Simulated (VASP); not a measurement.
# CuSi16 (a cell with a defect) in VASP: further runs

Runs on CuSi16 (a cell with a defect). Level: PBE. Tasks: single point.

Everything below comes from runs of VASP 6.6.1. Logs are shortened: lines on timing, memory, paths and dates and some standing lists are left out, and cuts for length are marked.

### 1 The cell of the first run

The cell holds a defect, 17 atoms: a = 7.679 Å, b = 7.679 Å, c = 7.679 Å, α = 60.00°, β = 60.00°, γ = 60.00°.

### 2 Single point, PBE

INCAR reads:

```
  PREC = Accurate
  ENCUT = 520
  EDIFF = 1E-6
  ISMEAR = 0
  SIGMA = 0.02
  LREAL = Auto
  LASPH = True
  NELM = 100
  ALGO = Normal
  ISIF = 2
  LWAVE = False
  LCHARG = True
  GGA = PE
  LELF = True
  LVHAR = True
  NBANDS = 52
  NELECT = 74.0
```

KPOINTS reads:

```
regular mesh
0
Gamma
  2 2 2
```

POSCAR reads:

```
CuSi16
1.0
    0.0000000000      5.4300000000      5.4300000000
    5.4300000000      0.0000000000      5.4300000000
    5.4300000000      5.4300000000      0.0000000000
Si Cu
16 1
Direct
    0.0027397790      0.0074136280     -0.0148941068
    0.1266972376      0.1283215470      0.1141804788
   -0.0143292818     -0.0110016575      0.4879808471
    0.1152597606      0.1019052486      0.6172365562
    0.0021303867      0.5025390424     -0.0000018416
    0.1331523941      0.6176304788      0.1259367403
    0.0074783610      0.4732161142      0.5098008287
    0.1252279926      0.6120504604      0.6275546961
    0.4992621547      0.0052431860      0.0016046961
    0.6199475138      0.1366217311      0.1220830571
    0.4831040516      0.0073270718      0.5049683241
    0.6119360037      0.1283387661      0.6290345304
    0.5043686924      0.5106707182      0.0067217311
    0.6296201657      0.6312617864      0.1319868324
    0.4976713628      0.5025627072      0.5045137201
    0.6237592081      0.6176028545      0.6354691529
    0.8479512891      0.8395971455      0.3499518416
```

Potentials or basis: VASP PAW PBE potentials, release 64 (Si, Cu).

Launch:

```bash
$ cat potpaw_PBE.64/Si/POTCAR potpaw_PBE.64/Cu/POTCAR > POTCAR
$ mpirun -np 1 vasp_std > vasp.out
```

OUTCAR:

```text
PREC = Accurate
   ENCUT = 520
   EDIFF = 1E-6
   ISMEAR = 0
   LREAL = Auto
   LASPH = True
   NELM = 100
   ISIF = 2
   GGA = PE
   NELECT = 74.0

 ion  position               nearest neighbor table
   1  0.003  0.007  0.985-   4 2.32   2 2.34  17 2.35  10 2.40   6 2.45
   2  0.127  0.128  0.114-   9 2.34   1 2.34   5 2.35   3 2.35
   3  0.986  0.989  0.488-   4 2.33  12 2.35   2 2.35   8 2.37  17 2.67
   4  0.115  0.102  0.617-  11 2.32   1 2.32   3 2.33   7 2.34
   5  0.002  0.503  1.000-   6 2.33  14 2.34   8 2.34   2 2.35
   6  0.133  0.618  0.126-  13 2.33   5 2.33   7 2.41   1 2.45  17 2.47
   7  0.007  0.473  0.510-   4 2.34   8 2.35  17 2.35  16 2.41   6 2.41
   8  0.125  0.612  0.628-   5 2.34  15 2.34   7 2.35   3 2.37
   9  0.499  0.005  0.002-  10 2.34   2 2.34  12 2.34  14 2.35
  10  0.620  0.137  0.122-   9 2.34  13 2.35   1 2.40  11 2.40  17 2.53
  11  0.483  0.007  0.505-   4 2.32  12 2.34  17 2.35  10 2.40  16 2.45
  12  0.612  0.128  0.629-   9 2.34  11 2.34  15 2.35   3 2.35
  13  0.504  0.511  0.007-  14 2.33   6 2.33  16 2.33  10 2.35
  14  0.630  0.631  0.132-  13 2.33   5 2.34  15 2.34   9 2.35
  15  0.498  0.503  0.505-  16 2.33  14 2.34   8 2.34  12 2.35
  16  0.624  0.618  0.635-  13 2.33  15 2.33   7 2.41  11 2.45  17 2.47
  17  0.848  0.840  0.350-   1 2.35  11 2.35   7 2.35   6 2.47  16 2.47  10 2.53   3 2.67

  LATTYP: Found a face centered cubic cell.
 ALAT       =    10.8600000000

  Lattice vectors:

 A1 = (   0.0000000000,   5.4300000000,   5.4300000000)
 A2 = (   5.4300000000,   0.0000000000,   5.4300000000)
 A3 = (   5.4300000000,   5.4300000000,   0.0000000000)

Analysis of symmetry for initial positions (statically):
=====================================================================
 Subroutine PRICEL returns:
 Original cell was already a primitive cell.

 Routine SETGRP: Setting up the symmetry group for a
 face centered cubic supercell.

 Subroutine GETGRP returns: Found  1 space group operations
 (whereof  1 operations were pure point group operations)
 out of a pool of 48 trial point group operations.

The static configuration has the point symmetry C_1 .

Analysis of symmetry for dynamics (positions and initial velocities):
=====================================================================
 Subroutine PRICEL returns:
 Original cell was already a primitive cell.

 Routine SETGRP: Setting up the symmetry group for a
 face centered cubic supercell.

 Subroutine GETGRP returns: Found  1 space group operations
 (whereof  1 operations were pure point group operations)
 out of a pool of 48 trial point group operations.

The dynamic configuration has the point symmetry C_1 .

 Subroutine INISYM returns: Found  1 space group operations
 (whereof  1 operations are pure point group operations),
 and found     1 'primitive' translations

----------------------------------------------------------------------------------------

                                     Primitive cell

  volume of cell :     320.2060

  direct lattice vectors                    reciprocal lattice vectors
     0.000000000  5.430000000  5.430000000    -0.092081031  0.092081031  0.092081031
     5.430000000  0.000000000  5.430000000     0.092081031 -0.092081031  0.092081031
     5.430000000  5.430000000  0.000000000     0.092081031  0.092081031 -0.092081031

  length of vectors
     7.679179644  7.679179644  7.679179644     0.159489025  0.159489025  0.159489025

  position of ions in fractional coordinates (direct lattice)
     0.002739779  0.007413628  0.985105893
     0.126697238  0.128321547  0.114180479
     0.985670718  0.988998342  0.487980847
     0.115259761  0.101905249  0.617236556
     0.002130387  0.502539042  0.999998158
     0.133152394  0.617630479  0.125936740
[... 9 lines left out ...]
     0.623759208  0.617602854  0.635469153
     0.847951289  0.839597146  0.349951842

  ion indices of the primitive-cell ions
   primitive index   ion index
                 1           1
                 2           2
                 3           3
                 4           4
                 5           5
                 6           6
[... 9 lines left out ...]
                16          16
                17          17

----------------------------------------------------------------------------------------

 KPOINTS: regular mesh

Automatic generation of k-mesh.
 Grid dimensions read from file:
 generate k-points for:    2    2    2

 Generating k-lattice:

  Cartesian coordinates                     Fractional coordinates (reciprocal lattice)
    -0.046040516  0.046040516  0.046040516     0.500000000  0.000000000  0.000000000
     0.046040516 -0.046040516  0.046040516     0.000000000  0.500000000  0.000000000
     0.046040516  0.046040516 -0.046040516     0.000000000  0.000000000  0.500000000

  Length of vectors
     0.079744512  0.079744512  0.079744512

  Shift w.r.t. Gamma in fractional coordinates (k-lattice)
     0.000000000  0.000000000  0.000000000

 Subroutine IBZKPT returns following result:
 ===========================================

 Found      8 irreducible k-points:

 Following reciprocal coordinates:
            Coordinates               Weight
  0.000000  0.000000  0.000000      1.000000
  0.500000  0.000000  0.000000      1.000000
  0.000000  0.500000  0.000000      1.000000
  0.000000  0.000000  0.500000      1.000000
  0.500000  0.500000  0.500000      1.000000
  0.500000  0.500000  0.000000      1.000000
  0.000000  0.500000  0.500000      1.000000
  0.500000  0.000000  0.500000      1.000000
   k-points           NKPTS =      8   k-points in BZ     NKDIM =      8   number of bands    NBANDS=     52
   number of dos      NEDOS =    301   number of ions     NIONS =     17
   total plane-waves  NPLWV = 216000
   dimension x,y,z NGX =    60 NGY =   60 NGZ =   60
   dimension x,y,z NGXF=   120 NGYF=  120 NGZF=  120
   ions per type =              16   1
   NGX,Y,Z   is equivalent  to a cutoff of  12.99, 12.99, 12.99 a.u.
   NGXF,Y,Z  is equivalent  to a cutoff of  25.98, 25.98, 25.98 a.u.
 SYSTEM =  unknown system
   PREC   = accura    normal or accurate (medium, high low for compatibility)
   ISTART =      0    job   : 0-new  1-cont  2-samecut
   ICHARG =      2    charge: 1-file 2-atom 10-const
   ISPIN  =      1    spin polarized calculation?
   LNONCOLLINEAR =      F non collinear calculations
   LSORBIT =      F    spin-orbit coupling
   LASPH  =      T    aspherical Exc in radial PAW
   ENCUT  =  520.0 eV  38.22 Ry    6.18 a.u.  14.28 14.28 14.28*2*pi/ulx,y,z
   NELM   =    100;   NELMIN=  2; NELMDL= -5     # of ELM steps
   EDIFF  = 0.1E-05   stopping-criterion for ELM
   LREAL  =      T    real-space projection
   EDIFFG = 0.1E-04   stopping-criterion for IOM
   NSW    =      0    number of steps for IOM
   IBRION =     -1    ionic relax: 0-MD 1-quasi-New 2-CG
   NFREE  =      0    steps in history (QN), initial steepest desc. (CG)
   ISIF   =      2    stress and relaxation
   ISYM   =      2    0-nonsym 1-usesym 2-fastsym
   POTIM  = 0.5000    time-step for ionic-motion
   TEBEG  =    0.0;   TEEND  =   0.0 temperature during run
   PSTRESS=    0.0 pullay stress
   NELECT =      74.0000    total number of electrons
   NUPDOWN=      -1.0000    fix difference up-down
   EMIN   =  10.00;   EMAX   =-10.00  energy-range for DOS
   EFERMI =   0.00;   METHOD = LEGACY
   ISMEAR =     0;   SIGMA  =   0.02  broadening in eV -4-tet -1-fermi 0-gaus
   EFERMI_NEDOS =   21; number of points for ismear=-14 and -15
   IALGO  =     38    algorithm
   IMIX   =      4    mixing-type and parameters
     AMIX     =   0.40;   BMIX     =  1.00
     AMIX_MAG =   1.60;   BMIX_MAG =  1.00
  volume/ion in A,a.u.               =      18.84       127.11
  Fermi-wavevector in a.u.,A,eV,Ry     =   1.004636  1.898488 13.732283  1.009294
  Thomas-Fermi vector in A             =   2.137265
   LORBIT       =      0    0 simple, 1 ext, 2 COOP (PROOUT), +10 PAW based schemes
   GGA     = PE    functional components
   LHFCALC =     F    Hartree Fock is set to
   AEXX    =    0.0000 exact exchange contribution
   IVDW    =     0    specifies the selected vdW correction
   LEPSILON=     F    determine dielectric tensor
   LRPA    =     F    only Hartree local field effects (RPA)
 non-spin polarized calculation
 Gauss-broadening in eV      SIGMA  =   0.02
  energy-cutoff  :      520.00
  volume of cell :      320.21
 maximum number of plane-waves:      8646
 NGX is ok and might be reduce to    60

 number of electron      74.0000002 magnetization

 Free energy of the ion-electron system (eV)
  ---------------------------------------------------
  ext. energy  EPLUGINS =         0.00000000
  ---------------------------------------------------
  free energy    TOTEN  =       -94.22269796 eV

  energy without entropy =      -94.22269795  energy(sigma->0) =      -94.22269796

 E-fermi :   6.4022     XC(G=0):  -9.6099

 val. band max:        6.3311071907   @ k =   0.0000   0.0000   0.0000
 cond. band min:       6.4732551027   @ k =   0.0000   0.0000   0.0000
 fundamental gap:      0.1421479120
 Fermi energy:         6.4021800510

 k-point     1 :       0.0000    0.0000    0.0000
  band No.  band energies     occupation
      1      -5.8945      2.00000
      2      -3.5307      2.00000
      3      -3.5134      2.00000
      4      -3.4880      2.00000
      5      -3.4664      2.00000
      6      -2.0083      2.00000
[... 41 lines left out ...]
     48       8.4724      0.00000
     49       8.5688      0.00000

 k-point     2 :       0.5000    0.0000    0.0000
  band No.  band energies     occupation
      1      -5.1975      2.00000
      2      -4.9646      2.00000
      3      -3.3066      2.00000
      4      -3.2495      2.00000
      5      -3.1506      2.00000
      6      -3.0378      2.00000
[... 41 lines left out ...]
     48       9.8309      0.00000
     49       9.9615      0.00000

 k-point     3 :       0.0000    0.5000    0.0000
  band No.  band energies     occupation
      1      -5.1916      2.00000
      2      -4.9779      2.00000
      3      -3.3103      2.00000
      4      -3.2226      2.00000
      5      -3.1464      2.00000
      6      -3.0360      2.00000
[... 41 lines left out ...]
     48       9.8175      0.00000
     49       9.9108      0.00000

 k-point     4 :       0.0000    0.0000    0.5000
  band No.  band energies     occupation
      1      -5.1973      2.00000
      2      -4.9650      2.00000
      3      -3.3067      2.00000
      4      -3.2492      2.00000
      5      -3.1503      2.00000
      6      -3.0375      2.00000
[... 41 lines left out ...]
     48       9.8303      0.00000
     49       9.9609      0.00000

 k-point     5 :       0.5000    0.5000    0.5000
  band No.  band energies     occupation
      1      -5.2574      2.00000
      2      -4.8992      2.00000
      3      -3.2397      2.00000
      4      -3.2277      2.00000
      5      -3.2015      2.00000
      6      -3.0663      2.00000
[... 41 lines left out ...]
     48       9.8119      0.00000
     49       9.8433      0.00000

 k-point     6 :       0.5000    0.5000    0.0000
  band No.  band energies     occupation
      1      -4.9334      2.00000
      2      -4.7144      2.00000
      3      -3.8830      2.00000
      4      -3.7739      2.00000
      5      -3.7458      2.00000
      6      -3.7373      2.00000
[... 41 lines left out ...]
     48      10.4702      0.00000
     49      10.4856      0.00000

 k-point     7 :       0.0000    0.5000    0.5000
  band No.  band energies     occupation
      1      -4.9335      2.00000
      2      -4.7143      2.00000
      3      -3.8831      2.00000
      4      -3.7740      2.00000
      5      -3.7455      2.00000
      6      -3.7374      2.00000
[... 41 lines left out ...]
     48      10.4698      0.00000
     49      10.4856      0.00000

 k-point     8 :       0.5000    0.0000    0.5000
  band No.  band energies     occupation
      1      -4.9283      2.00000
      2      -4.7212      2.00000
      3      -3.8828      2.00000
      4      -3.7621      2.00000
      5      -3.7610      2.00000
      6      -3.7308      2.00000
[... 41 lines left out ...]
     48      10.4737      0.00000
     49      10.4896      0.00000
 [bands above 49 left out]

------------------------ aborting loop because EDIFF is reached ----------------------------------------

  FORCE on cell =-STRESS in cart. coord.  units (eV):
  Direction    XX          YY          ZZ          XY          YZ          ZX
  --------------------------------------------------------------------------------------
  -------------------------------------------------------------------------------------
  Total       -1.3313305     -1.9448819     -1.3457708      0.0958904      0.1065962     -0.7681792
  in kB       -6.6614226     -9.7313780     -6.7336756      0.4797956      0.5333628     -3.8436481
  external PRESSURE =      -7.7088254 kB  Pullay stress =       0.0000000 kB

 VOLUME and BASIS-vectors are now :
 -----------------------------------------------------------------------------
  energy-cutoff  :      520.00
  volume of cell :      320.21
      direct lattice vectors                 reciprocal lattice vectors
     0.000000000  5.430000000  5.430000000    -0.092081031  0.092081031  0.092081031
     5.430000000  0.000000000  5.430000000     0.092081031 -0.092081031  0.092081031
     5.430000000  5.430000000  0.000000000     0.092081031  0.092081031 -0.092081031

 POSITION                                       TOTAL-FORCE (eV/Angst)
 -----------------------------------------------------------------------------------
      5.38938      5.36400      0.05513        -0.003541     -0.002177      0.001752
      1.31679      1.30797      1.38475         0.001175      0.001112     -0.001781
      8.02000      8.00193     10.72245         0.006310      0.003200      0.007589
      3.90494      3.97746      1.17921         0.002687      0.002329      0.002584
      8.15878      5.44156      2.74036        -0.001078      0.000026      0.000991
      4.03757      1.40685      4.07675        -0.005204      0.000305      0.001946
[... 9 lines left out ...]
      6.80418      6.83761      6.74060         0.002089     -0.001082     -0.004676
      6.45925      6.50461      9.16339         0.007528      0.010310      0.005988
 -----------------------------------------------------------------------------------
    total drift:                                0.000349      0.000021      0.003446

  FREE ENERGIE OF THE ION-ELECTRON SYSTEM (eV)
  ---------------------------------------------------
  free  energy   TOTEN  =       -94.2226979603 eV

  energy  without entropy=      -94.2226979511  energy(sigma->0) =      -94.22269796
```

Wall time 10 min (1 thread of Intel Xeon 8259CL, shared host); peak memory 0.5 GiB.

What came out:

```
Free energy   : -94.2227 eV
Largest force : 0.014 eV/Å
```

Forces on the atoms (eV/Å):
```
Si  -0.004 -0.002  0.002
Si   0.001  0.001 -0.002
Si   0.006  0.003  0.008
Si   0.003  0.002  0.003
Si  -0.001  0.000  0.001
Si  -0.005  0.000  0.002
Si  -0.008  0.003 -0.004
Si   0.000 -0.001  0.000
Si   0.001 -0.001  0.001
Si   0.002 -0.003 -0.001
Si   0.001 -0.006 -0.003
Si  -0.002  0.000  0.000
Si  -0.004 -0.004 -0.004
Si  -0.002 -0.003 -0.002
Si   0.002  0.001 -0.001
Si   0.002 -0.001 -0.005
Cu   0.008  0.010  0.006
```

Caveat: the k points lie up to 0.50 Å⁻¹ apart; the cell carries a net charge on a neutralising background, which shifts energy and pressure; the cell is charged against a uniform background, so pressure and absolute levels hang on convention.

(Continued in part 2 of 2.)
